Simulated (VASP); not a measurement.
Wanted: the native input for a VASP 6.6.1 run.

```yaml
Task: single point
Functional: PBE
Potentials_or_basis: VASP PAW PBE potentials, release 64 (Ta_sv_GW, F)
Cutoff: 520 eV
k_mesh: 18 × 12 × 1
Occupations: gaussian, width 0.1 eV
Spin: no spin polarisation
Dipole_correction: yes
Further_INCAR_settings: ALGO = Normal; EDIFF = 1e-06; NBANDS = 25; NELMDL = -8
```

The structure of TaF3 lies in POSCAR:

```
TaF3
1.0
    2.6642109422      0.0000000000      0.0000000000
    0.0000000000      4.1389921740      0.0000000000
    0.0000000000      0.0000000000     30.3313851768
Ta F
1 3
Direct
    0.0000000000      0.0000000000      0.2802377785
    0.0000000000      0.5000000000      0.2802377785
    0.5000000000      0.0000000000      0.3339996455
    0.5000000000      0.0000000000      0.2264759114
```

These files were run (other wordings do the same):

INCAR

```
SYSTEM = TaF3
PREC = Accurate
ENCUT = 520
EDIFF = 1E-6
ISMEAR = 0
SIGMA = 0.1
LREAL = .False.
LASPH = .True.
NELM = 120
ALGO = Normal
ISIF = 2
LWAVE = .False.
LCHARG = .False.
LDIPOL = .True.
IDIPOL = 3
DIPOL = 0.5 0.5 0.280
GGA = PE
NBANDS = 25
GGA_COMPAT = .False.
NELMDL = -8
```

KPOINTS

```
Automatic mesh
0
Gamma
  18 12 1
  0 0 0
```

Potentials or basis: VASP PAW PBE potentials, release 64 (Ta_sv_GW, F).

Command:

```bash
$ cat potpaw_PBE.64/Ta_sv_GW/POTCAR potpaw_PBE.64/F/POTCAR > POTCAR
$ mpirun -np 1 vasp_std > vasp.out
```

It gave:

```yaml
Largest_force: 0.049 eV/Å
Band_gap_on_the_k_mesh: zero (bands 17 and 18 overlap by 0.63 eV)
```

Caveat: spin-orbit coupling is left out, which moves the levels of the heavy elements.

It took 17 min on 1 thread of Intel(R) Xeon(R) Platinum 8559C (Emerald Rapids), with other jobs on the host, peak memory 0.77 GiB.
